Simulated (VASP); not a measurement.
# Al3SiSe4 in VASP: a series of runs

Runs on Al3SiSe4. Level: PBE. Tasks: single point.

Program: VASP 6.6.1. These are calculated values, not measurements. Logs are shortened: lines on timing, memory, paths and dates and some standing lists are left out, and cuts for length are marked.

## Step 1: The cell of the first run

It takes space group I4/mmm (No. 139, tetragonal). Conventional cell: a = 5.472 Å, b = 5.472 Å, c = 10.912 Å, α = 90.00°, β = 90.00°, γ = 90.00°. Al (site symmetry -4m2) has 6 Se at 2.73 to 2.74 Å within 3.6 Å. Within 3.6 Å of Al (site symmetry 4/mmm) lie 6 Se at 2.70 to 2.74 Å. Si (site symmetry 4/mmm) has 6 Se at 2.74 to 2.75 Å within 3.6 Å. Se (site symmetry mmm) has 4 Al at 2.73 to 2.74 Å and 2 Si at 2.74 Å within 3.6 Å. Within 3.6 Å of Se (site symmetry 4mm) lie 5 Al at 2.70 to 2.74 Å and 1 Si at 2.75 Å.

## Step 2: Single point, PBE

File INCAR:

```
ALGO     = Normal         # electronic algorithm
EDIFF    = 1E-6           # SCF threshold, eV
ENCUT    = 520            # plane-wave cutoff, eV
GGA      = PE             # functional
ISIF     = 2              # what is computed and relaxed
ISMEAR   = 0              # smearing method
LASPH    = True           # aspherical terms in the spheres
LCHARG   = True           # write CHGCAR
LELF     = True           # ELF
LREAL    = False          # projectors in reciprocal space
LVHAR    = True         
LWAVE    = False          # write WAVECAR
NBANDS   = 28             # bands
NELM     = 100            # most SCF steps
PREC     = Accurate       # precision mode
SIGMA    = 0.2            # smearing width, eV
```

File KPOINTS:

```
k-points
0
Gamma
  4 4 4
```

File POSCAR:

```
Al3SiSe4
1.0
    5.4721629153      0.0000000000      0.0000000000
    0.0000000000      5.4721629153      0.0000000000
   -2.7360814577     -2.7360814577      5.4561407662
Al Si Se
3 1 4
Direct
    0.2500000000      0.7500000000      0.5000000000
    0.0000000000      0.0000000000      1.0000000000
    0.7500000000      0.2500000000      0.5000000000
    0.5000000000      0.5000000000      0.0000000000
    0.0000000000      0.5000000000      0.0000000000
    0.7522503905      0.7522503905      0.5045007811
    0.5000000000      0.0000000000      0.0000000000
    0.2477496095      0.2477496095      0.4954992189
```

Potentials or basis: VASP PAW PBE potentials, release 64 (Al, Si, Se).

Launch:

```
$ cat potpaw_PBE.64/Al/POTCAR potpaw_PBE.64/Si/POTCAR potpaw_PBE.64/Se/POTCAR > POTCAR
$ mpirun -np 1 vasp_std > vasp.out
```

OUTCAR:

```text
EDIFF = 1E-6
   ENCUT = 520
   GGA = PE
   ISIF = 2
   ISMEAR = 0
   LASPH = True
   LREAL = False
   NELM = 100
   PREC = Accurate

 ion  position               nearest neighbor table
   1  0.250  0.750  0.500-   7 2.73   5 2.73   6 2.74   8 2.74   6 2.74   8 2.74
   2  0.000  0.000  0.000-   6 2.70   8 2.70   7 2.74   5 2.74   5 2.74   7 2.74
   3  0.750  0.250  0.500-   5 2.73   7 2.73   6 2.74   8 2.74   6 2.74   8 2.74
   4  0.500  0.500  0.000-   5 2.74   7 2.74   7 2.74   5 2.74   6 2.75   8 2.75
   5  0.000  0.500  0.000-   1 2.73   3 2.73   4 2.74   2 2.74   2 2.74   4 2.74
   6  0.752  0.752  0.505-   2 2.70   3 2.74   1 2.74   1 2.74   3 2.74   4 2.75
   7  0.500  0.000  0.000-   3 2.73   1 2.73   4 2.74   2 2.74   4 2.74   2 2.74
   8  0.248  0.248  0.495-   2 2.70   1 2.74   3 2.74   1 2.74   3 2.74   4 2.75

  LATTYP: Found a body centered tetragonal cell.
 ALAT       =     5.4721629153
 C/A-ratio  =     1.9941441257

  Lattice vectors:

 A1 = (   2.7360814577,  -2.7360814576,  -5.4561407662)
 A2 = (  -2.7360814576,   2.7360814577,  -5.4561407662)
 A3 = (   2.7360814576,   2.7360814576,   5.4561407662)

Analysis of symmetry for initial positions (statically):
=====================================================================
 Subroutine PRICEL returns:
 Original cell was already a primitive cell.

 Routine SETGRP: Setting up the symmetry group for a
 body centered tetragonal supercell.

 Subroutine GETGRP returns: Found 16 space group operations
 (whereof 16 operations were pure point group operations)
 out of a pool of 16 trial point group operations.

The static configuration has the point symmetry D_4h.

Analysis of symmetry for dynamics (positions and initial velocities):
=====================================================================
 Subroutine PRICEL returns:
 Original cell was already a primitive cell.

 Routine SETGRP: Setting up the symmetry group for a
 body centered tetragonal supercell.

 Subroutine GETGRP returns: Found 16 space group operations
 (whereof 16 operations were pure point group operations)
 out of a pool of 16 trial point group operations.

The dynamic configuration has the point symmetry D_4h.

 Subroutine INISYM returns: Found 16 space group operations
 (whereof 16 operations are pure point group operations),
 and found     1 'primitive' translations

----------------------------------------------------------------------------------------

                                     Primitive cell

  volume of cell :     163.3818

  direct lattice vectors                    reciprocal lattice vectors
     5.472162915  0.000000000  0.000000000     0.182743097  0.000000000  0.091639864
     0.000000000  5.472162915  0.000000000     0.000000000  0.182743097  0.091639864
    -2.736081458 -2.736081458  5.456140766     0.000000000  0.000000000  0.183279729

  length of vectors
     5.472162915  5.472162915  6.688927832     0.204433129  0.204433129  0.183279729

  position of ions in fractional coordinates (direct lattice)
     0.250000000  0.750000000  0.500000000
     0.000000000  0.000000000  0.000000000
     0.750000000  0.250000000  0.500000000
     0.500000000  0.500000000  0.000000000
     0.000000000  0.500000000  0.000000000
     0.752250391  0.752250391  0.504500781
     0.500000000  0.000000000  0.000000000
     0.247749609  0.247749609  0.495499219

  ion indices of the primitive-cell ions
   primitive index   ion index
                 1           1
                 2           2
                 3           3
                 4           4
                 5           5
                 6           6
                 7           7
                 8           8

----------------------------------------------------------------------------------------

 KPOINTS: k-points

Automatic generation of k-mesh.
 Grid dimensions read from file:
 generate k-points for:    4    4    4

 Generating k-lattice:

  Cartesian coordinates                     Fractional coordinates (reciprocal lattice)
     0.045685774  0.000000000  0.022909966     0.250000000  0.000000000  0.000000000
     0.000000000  0.045685774  0.022909966     0.000000000  0.250000000  0.000000000
     0.000000000  0.000000000  0.045819932     0.000000000  0.000000000  0.250000000

  Length of vectors
     0.051108282  0.051108282  0.045819932

  Shift w.r.t. Gamma in fractional coordinates (k-lattice)
     0.000000000  0.000000000  0.000000000

 Subroutine IBZKPT returns following result:
 ===========================================

 Found     13 irreducible k-points:

 Following reciprocal coordinates:
            Coordinates               Weight
  0.000000  0.000000  0.000000      1.000000
  0.250000  0.000000  0.000000      8.000000
  0.500000  0.000000  0.000000      4.000000
  0.250000  0.250000  0.000000      8.000000
  0.500000  0.250000  0.000000     16.000000
 -0.250000  0.250000  0.000000      4.000000
  0.500000  0.500000  0.000000      2.000000
  0.000000  0.000000  0.250000      2.000000
  0.250000  0.000000  0.250000      8.000000
  0.500000  0.000000  0.250000      4.000000
  0.250000  0.250000  0.250000      4.000000
  0.500000  0.500000  0.250000      2.000000
  0.000000  0.000000  0.500000      1.000000
   k-points           NKPTS =     13   k-points in BZ     NKDIM =     13   number of bands    NBANDS=     28
   number of dos      NEDOS =    301   number of ions     NIONS =      8
   total plane-waves  NPLWV =  88200
   dimension x,y,z NGX =    42 NGY =   42 NGZ =   50
   dimension x,y,z NGXF=    84 NGYF=   84 NGZF=  100
   ions per type =               3   1   4
   NGX,Y,Z   is equivalent  to a cutoff of  12.76, 12.76, 12.43 a.u.
   NGXF,Y,Z  is equivalent  to a cutoff of  25.52, 25.52, 24.85 a.u.
 SYSTEM =  unknown system
   PREC   = accura    normal or accurate (medium, high low for compatibility)
   ISTART =      0    job   : 0-new  1-cont  2-samecut
   ICHARG =      2    charge: 1-file 2-atom 10-const
   ISPIN  =      1    spin polarized calculation?
   LNONCOLLINEAR =      F non collinear calculations
   LSORBIT =      F    spin-orbit coupling
   LASPH  =      T    aspherical Exc in radial PAW
   ENCUT  =  520.0 eV  38.22 Ry    6.18 a.u.  10.17 10.17 12.44*2*pi/ulx,y,z
   NELM   =    100;   NELMIN=  2; NELMDL= -5     # of ELM steps
   EDIFF  = 0.1E-05   stopping-criterion for ELM
   LREAL  =      F    real-space projection
   EDIFFG = 0.1E-04   stopping-criterion for IOM
   NSW    =      0    number of steps for IOM
   IBRION =     -1    ionic relax: 0-MD 1-quasi-New 2-CG
   NFREE  =      0    steps in history (QN), initial steepest desc. (CG)
   ISIF   =      2    stress and relaxation
   ISYM   =      2    0-nonsym 1-usesym 2-fastsym
   POTIM  = 0.5000    time-step for ionic-motion
   TEBEG  =    0.0;   TEEND  =   0.0 temperature during run
   PSTRESS=    0.0 pullay stress
   NELECT =      37.0000    total number of electrons
   NUPDOWN=      -1.0000    fix difference up-down
   EMIN   =  10.00;   EMAX   =-10.00  energy-range for DOS
   EFERMI =   0.00;   METHOD = LEGACY
   ISMEAR =     0;   SIGMA  =   0.20  broadening in eV -4-tet -1-fermi 0-gaus
   EFERMI_NEDOS =   21; number of points for ismear=-14 and -15
   IALGO  =     38    algorithm
   IMIX   =      4    mixing-type and parameters
     AMIX     =   0.40;   BMIX     =  1.00
     AMIX_MAG =   1.60;   BMIX_MAG =  1.00
  volume/ion in A,a.u.               =      20.42       137.82
  Fermi-wavevector in a.u.,A,eV,Ry     =   0.997871  1.885702 13.547942  0.995746
  Thomas-Fermi vector in A             =   2.130056
   LORBIT       =      0    0 simple, 1 ext, 2 COOP (PROOUT), +10 PAW based schemes
   GGA     = PE    functional components
   LHFCALC =     F    Hartree Fock is set to
   AEXX    =    0.0000 exact exchange contribution
   IVDW    =     0    specifies the selected vdW correction
   LEPSILON=     F    determine dielectric tensor
   LRPA    =     F    only Hartree local field effects (RPA)
 non-spin polarized calculation
 Gauss-broadening in eV      SIGMA  =   0.20
  energy-cutoff  :      520.00
  volume of cell :      163.38
 maximum number of plane-waves:      4438
 NGX is ok and might be reduce to    42

 number of electron      37.0000000 magnetization

 Free energy of the ion-electron system (eV)
  ---------------------------------------------------
  ext. energy  EPLUGINS =         0.00000000
  ---------------------------------------------------
  free energy    TOTEN  =       -32.96866547 eV

  energy without entropy =      -32.88412009  energy(sigma->0) =      -32.92639278

 E-fermi :   6.4820     XC(G=0):  -9.8536

 val. band max:        6.4808967036   @ k =   0.2500   0.0000   0.0000
 cond. band min:       6.5332065090   @ k =   0.2500   0.2500   0.2500
 fundamental gap:      0.0523098053
 Fermi energy:         6.4820336315

 k-point     1 :       0.0000    0.0000    0.0000
  band No.  band energies     occupation
      1      -8.9939      2.00000
      2      -7.3325      2.00000
      3      -7.3157      2.00000
      4      -7.2012      2.00000
      5      -0.8431      2.00000
      6      -0.5116      2.00000
[... 20 lines left out ...]
     27      11.4814      0.00000
     28      11.4852      0.00000

 k-point     2 :       0.2500    0.0000    0.0000
  band No.  band energies     occupation
      1      -8.7505      2.00000
      2      -7.5053      2.00000
      3      -7.3583      2.00000
      4      -7.3223      2.00000
      5      -1.4537      2.00000
      6      -0.4512      2.00000
[... 20 lines left out ...]
     27      10.7044      0.00000
     28      10.9368      0.00000

 k-point     3 :       0.5000    0.0000    0.0000
  band No.  band energies     occupation
      1      -8.1443      2.00000
      2      -8.1060      2.00000
      3      -7.4061      2.00000
      4      -7.3915      2.00000
      5      -1.6424      2.00000
      6      -0.5883      2.00000
[... 275 lines left out ...]
      3      -7.6576      2.00000
      4      -7.6576      2.00000
      5      -2.5707      2.00000
      6      -1.2655      2.00000
[... 20 lines left out ...]
     27       8.7467      0.00000
     28       8.7695      0.00000

 k-point    13 :       0.0000    0.0000    0.5000
  band No.  band energies     occupation
      1      -8.2766      2.00000
      2      -8.2531      2.00000
      3      -7.4003      2.00000
      4      -7.2527      2.00000
      5      -0.5080      2.00000
      6      -0.5080      2.00000
[... 20 lines left out ...]
     27      11.4639      0.00000
     28      11.4639      0.00000

------------------------ aborting loop because EDIFF is reached ----------------------------------------

  FORCE on cell =-STRESS in cart. coord.  units (eV):
  Direction    XX          YY          ZZ          XY          YZ          ZX
  --------------------------------------------------------------------------------------
  -------------------------------------------------------------------------------------
  Total        0.3339554      0.3339554     -0.2239145      0.0000000      0.0000000      0.0000000
  in kB        3.2748807      3.2748807     -2.1957820      0.0000000      0.0000000      0.0000000
  external PRESSURE =       1.4513265 kB  Pullay stress =       0.0000000 kB

 VOLUME and BASIS-vectors are now :
 -----------------------------------------------------------------------------
  energy-cutoff  :      520.00
  volume of cell :      163.38
      direct lattice vectors                 reciprocal lattice vectors
     5.472162915  0.000000000  0.000000000     0.182743097  0.000000000  0.091639864
     0.000000000  5.472162915  0.000000000     0.000000000  0.182743097  0.091639864
    -2.736081458 -2.736081458  5.456140766     0.000000000  0.000000000  0.183279729

 POSITION                                       TOTAL-FORCE (eV/Angst)
 -----------------------------------------------------------------------------------
     -0.00000      2.73608      2.72807        -0.000000     -0.000000      0.000000
      0.00000      0.00000      0.00000        -0.000000      0.000000      0.000000
      2.73608     -0.00000      2.72807         0.000000      0.000000     -0.000000
      2.73608      2.73608      0.00000        -0.000000      0.000000      0.000000
      0.00000      2.73608      0.00000        -0.000000      0.000000      0.000000
      2.73608      2.73608      2.75263         0.000000      0.000000     -0.183474
      2.73608      0.00000      0.00000        -0.000000      0.000000      0.000000
      0.00000      0.00000      2.70351        -0.000000     -0.000000      0.183474
 -----------------------------------------------------------------------------------
    total drift:                                0.000000      0.000000     -0.000000

  FREE ENERGIE OF THE ION-ELECTRON SYSTEM (eV)
  ---------------------------------------------------
  free  energy   TOTEN  =       -32.9686654713 eV

  energy  without entropy=      -32.8841200950  energy(sigma->0) =      -32.92639278
```

It took 47 s on 1 thread of Intel Xeon 6975P-C (Granite Rapids), shared host; peak memory 0.29 GiB.

Results:

```
Free energy            : -32.9687 eV
Pressure               : 0.1 GPa
Largest force          : 0.183 eV/Å
Band gap on the k mesh : zero (an odd number of electrons rules out a gap without spin polarisation)
```

Forces on the atoms (eV/Å):
```
Al   0.000  0.000  0.000
Al   0.000  0.000  0.000
Al   0.000  0.000  0.000
Si   0.000  0.000  0.000
Se   0.000  0.000  0.000
Se   0.000  0.000 -0.183
Se   0.000  0.000  0.000
Se   0.000  0.000  0.183
```

Caveat: an odd number of electrons without spin polarisation forces a metal; a magnetic or distorted state may lie lower.

## Step 3: Single point, PBE

File INCAR:

```
PREC = Accurate
ENCUT = 520
EDIFF = 1E-7
ISMEAR = 0
SIGMA = 0.2
LREAL = False
LASPH = True
NELM = 60
ALGO = Normal
ISIF = 2
LWAVE = False
LCHARG = False
GGA = PE
NBANDS = 28
```

File KPOINTS:

```
regular mesh
0
Gamma
  4 4 4
```

File POSCAR:

```
Al3SiSe4
1.0
    5.4816455394      0.0012604447     -0.0000137379
    0.0012343428      5.4813170023      0.0002341213
   -2.7415060659     -2.7410945190      5.4470589542
Al Si Se
3 1 4
Direct
    0.2500129412      0.7499513782      0.5000636237
   -0.0000799196      0.0000548127      1.0001551497
    0.7499318202      0.2499277551      0.4999068277
    0.5000981978      0.4998621705      0.0001101165
   -0.0000321395      0.4998936271     -0.0000310436
    0.7483335806      0.7483637747      0.4965136098
    0.5000265969      0.0002133720     -0.0000035006
    0.2517089224      0.2517331097      0.5032852170
```

Potentials or basis: VASP PAW PBE potentials, release 64 (Al, Si, Se).

Launch:

```
$ cat potpaw_PBE.64/Al/POTCAR potpaw_PBE.64/Si/POTCAR potpaw_PBE.64/Se/POTCAR > POTCAR
$ mpirun -np 1 vasp_std > vasp.out
```

It took 2.4 min on 1 thread of Intel Xeon 6975P-C (Granite Rapids), shared host; peak memory 0.36 GiB.

The run converged. Its results:

```yaml
Free_energy: -32.9776 eV
Pressure: 0.0 GPa
Band_gap_on_the_k_mesh: zero (an odd number of electrons rules out a gap without spin polarisation)
```

Forces in eV/Å, atoms in the order of the input:
```
Al   0.000  0.001 -0.002
Al   0.001  0.000 -0.001
Al   0.000  0.000  0.002
Si   0.000  0.001  0.000
Se   0.001  0.001  0.000
Se  -0.001 -0.001  0.000
Se   0.000 -0.001  0.000
Se  -0.001 -0.001  0.002
```

Levels at points of the mesh, in eV from the Fermi level:
| k point | band 16 | band 17 | band 18 | band 19 | band 20 | band 21 |
| --- | --- | --- | --- | --- | --- | --- |
| (0.00, 0.00, 0.00) | -2.53 | -2.53 | -2.32 | -0.26 | 0.29 | 1.63 |
| (0.50, 0.00, 0.00) | -3.12 | -1.16 | -0.29 | 0.18 | 0.19 | 1.26 |
| (0.00, 0.50, 0.50) | -3.12 | -1.16 | -0.29 | 0.18 | 0.19 | 1.26 |
| (0.00, 0.50, 0.00) | -3.12 | -1.16 | -0.29 | 0.18 | 0.19 | 1.26 |
| (0.50, 0.00, 0.50) | -3.12 | -1.16 | -0.29 | 0.18 | 0.19 | 1.26 |
| (0.50, 0.50, 0.00) | -2.77 | -0.40 | -0.13 | 0.10 | 0.45 | 1.34 |
| (0.00, 0.00, 0.50) | -3.67 | -3.66 | -3.47 | -1.08 | -0.79 | 1.68 |
| (0.50, 0.50, 0.50) | -2.78 | -0.39 | -0.12 | 0.10 | 0.45 | 1.33 |

Caveat: an odd number of electrons without spin polarisation forces a metal; a magnetic or distorted state may lie lower.

(Continued in part 2 of 2.)

The gap in the log of VASP goes by the Fermi energy; the results here count the filled bands.